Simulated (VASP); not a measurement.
Set up this calculation in VASP 6.6.1, as the native input.

```
Task                   : relaxation of cell and atoms
Functional             : LDA
Potentials or basis    : VASP PAW LDA potentials, release 64 (Ir)
Cutoff                 : 500 eV
k mesh                 : 18 × 18 × 18
Occupations            : fermi-dirac, width 0.08 eV
Spin                   : no spin polarisation
Target pressure        : 130 GPa
Dipole correction      : no
Further INCAR settings : ALGO = Normal; EDIFF = 1e-07; IBRION = 2; EDIFFG = -0.005; NSW = 32; ISIF = 3
```

The structure of Ir lies in POSCAR:

```
Ir
1.0
    0.0000000000      1.7842711251      1.7842711251
    1.7842711251      0.0000000000      1.7842711251
    1.7842711251      1.7842711251      0.0000000000
Ir
1
Direct
    0.0000000000      0.0000000000      0.0000000000
```

One way to write it, as run:

INCAR

```
  ALGO = Normal
  EDIFF = 1E-7
  EDIFFG = -0.005
  ENCUT = 500
  GGA_COMPAT = False
  IBRION = 2
  ISIF = 3
  ISMEAR = -1
  LASPH = True
  LCHARG = False
  LREAL = False
  LWAVE = False
  NELM = 120
  NELMIN = 4
  NSW = 32
  PREC = Accurate
  PSTRESS = 1300.0
  SIGMA = 0.08
```

KPOINTS

```
k-points
0
Gamma
  18 18 18
```

Potentials or basis: VASP PAW LDA potentials, release 64 (Ir).

Launch:

```sh
$ cat potpaw_LDA.64/Ir/POTCAR > POTCAR
$ mpirun -np 1 vasp_std > vasp.out
```

It gave:

The relaxed volume is 11.44 Å³/atom. The relaxed cell is a = 2.529 Å, b = 2.529 Å, c = 2.529 Å, α = 60.00°, β = 60.00°, γ = 60.00°. The space group after relaxing (to 0.1 Å) is Fm-3m (No. 225). The energy change on relaxing (the run minimises the enthalpy) is -63.1 meV/atom. The ionic steps are 4, the pressure after relaxing is 130.0 GPa and the band gap on the k mesh is zero (an odd number of electrons rules out a gap without spin polarisation).

Caveat: the cell is relaxed towards a set pressure, so the run minimises the enthalpy, not the energy; spin-orbit coupling is left out, which moves the levels of the heavy elements.

Wall time 24 s on 1 thread of Intel Xeon 8481C (shared host), peak memory 0.14 GiB.
